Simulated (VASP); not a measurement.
The system is Cr.

```
Cr
1.0
    -0.01743    1.81563    1.81066
     1.83101   -0.01704    1.81027
     1.85590    1.84013   -0.04193
Cr
1
Direct
  0.00000 0.00000 0.00000
```

Base run:

| Item | Value |
| --- | --- |
| Program | VASP 6.6.1 |
| Functional | PBE |
| Potentials or basis | VASP PAW PBE potentials, release 64 (Cr_pv) |
| Cutoff | 520 eV |
| k mesh | 10 × 10 × 10 |
| Occupations | fermi-dirac, width 0.05 eV |
| Spin | collinear spin, ferromagnetic start |
| Starting moments | [3.0] μB |
| Fixed moment | 3 μB |

Its results: pressure 32.6 GPa; site moments Cr +2.76 μB.

Question: After a change of settings the same cell gave: pressure 160.7 GPa; site moments Cr +5.18 μB. Which change was it?
A. fixed moment from 3 μB to 4.5 μB; moments at the start from [3.0] to [4.5]
B. fixed moment from 3 μB to 6 μB; moments at the start from [3.0] to [6.0]
C. fixed moment from 3 μB to 3.8 μB; moments at the start from [3.0] to [3.8]

Answer: B.

Caveats: the cell stands under pressure; the total moment is fixed, so each spin has its own Fermi level and the state may be an excited one.

Cost: 4 timed runs behind this (PBE single point) took 78 s to 1.7 min of wall time each, on one MPI rank of Intel Xeon 6975P-C (Granite Rapids). Launch command: `mpirun -np 1 vasp_std > vasp.out`. The hosts were shared with other jobs, which can slow a run.
